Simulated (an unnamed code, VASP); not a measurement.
# Two plane-wave programs on Ga3AsN2

```xyz
6
Lattice="3.4678 0.0000 0.0000 -1.7339 3.0032 0.0000 0.0000 0.0000 8.7954" Properties=species:S:1:pos:R:3 pbc="T T T"
Ga    0.0000    0.0000    8.7717
Ga    1.7339    1.0011    6.2277
Ga    0.0000    2.0021    2.5112
As    1.7339    1.0011    3.7300
N     0.0000    0.0000    6.7908
N     0.0000    2.0021    0.5536
```

Alike in both runs: functional PBE; k mesh 12 × 12 × 4; occupations gaussian, width 0.1 eV; no spin polarisation.

The unnamed code relaxed the structure, and its values are those at the end. VASP's run is a single point on that final structure, the one shown.

|  | VASP | unnamed code |
| --- | --- | --- |
| version | VASP 6.6.1 | unnamed code |
| potentials or method | VASP PAW PBE potentials, release 64 (Ga_d, As, N) | scalar-relativistic, plane waves, PAW |
| plane-wave cutoff (eV) | 520 | 420 |
| valence electrons in the cell | 54 | 64 |

|  | VASP | unnamed code | unnamed code less VASP |
| --- | --- | --- | --- |
| gap on the k mesh at the Fermi level (eV) | none | none | - |
| pressure (GPa) | 0.3 | 0.0 | -0.28 |
| rms of the force components (eV/Å) | 0.005 | 0.001 | -0.0038 |

A gap of «none» marks a metal or a gap that the smearing closes. VASP's potentials hold 54 valence electrons a cell and the unnamed code's 64, so a difference there can come from the potentials and not from the codes.

Run times:

|  | unnamed code | VASP |
| --- | --- | --- |
| wall time | 235 s | not given |
| run on | 1 thread | 1 core |
| processor | Intel Xeon at 2.5 GHz (Skylake/Cascade Lake) | Intel Xeon 8259CL |
| launch command | `dft run input.yaml --threads 1 --pin off --max-ram 2560MiB --backend cpu --events-out ev --progress --plain --runs-dir out` | `mpirun -np 1 vasp_std > vasp.out` |

Each time is that of a single run on a host shared with other jobs, which can slow it. The unnamed code's time covers its whole relaxation, of 5 steps. The unnamed code was a development build.
